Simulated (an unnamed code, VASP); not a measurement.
**GaP in VASP and in the unnamed code**

```
CELL_PARAMETERS angstrom
3.45666 0.00000 0.00000
0.00000 3.45666 0.00000
0.00000 0.00000 2.80256
ATOMIC_POSITIONS crystal
Ga 0.00000 0.00000 0.00000
P 0.50000 0.50000 0.50000
```

Alike in both runs: functional HSE06; k mesh 4 × 4 × 5; occupations fermi-dirac, width 0.05 eV; no spin polarisation.

|  | VASP | unnamed code |
| --- | --- | --- |
| version | VASP 6.6.1 | unnamed code |
| potentials or method | VASP PAW PBE potentials, release 64 (Ga_d, P) | unnamed-code PAW |
| plane-wave cutoff (eV) | 520 | 420 |
| valence electrons in the cell | 18 | 18 |
| task | single point | band structure |

The unnamed code gave:

* gap on the k mesh at the Fermi level (eV): none
* pressure (GPa): -1.2
* traceless stress, the component that is largest in VASP (GPa): 13.75

Task: Estimate VASP's values.

Result: gap on the k mesh at the Fermi level (eV): none; pressure (GPa): -1.2; traceless stress, the component that is largest in VASP (GPa): 13.85.

A gap of «none» marks a metal or a gap that the smearing closes.

The k mesh is coarse, so the values compare programs but aren't converged.

Run times:

- unnamed code: 27 s of wall time on 1 NVIDIA H100 GPU, with 2 threads of an AMD EPYC 7R13 (Zen 3).

Each time is that of a single run on a shared host, so it is rough. A run may also have computed things that aren't shown. The unnamed code was a development build. These times show the scale of the cost.
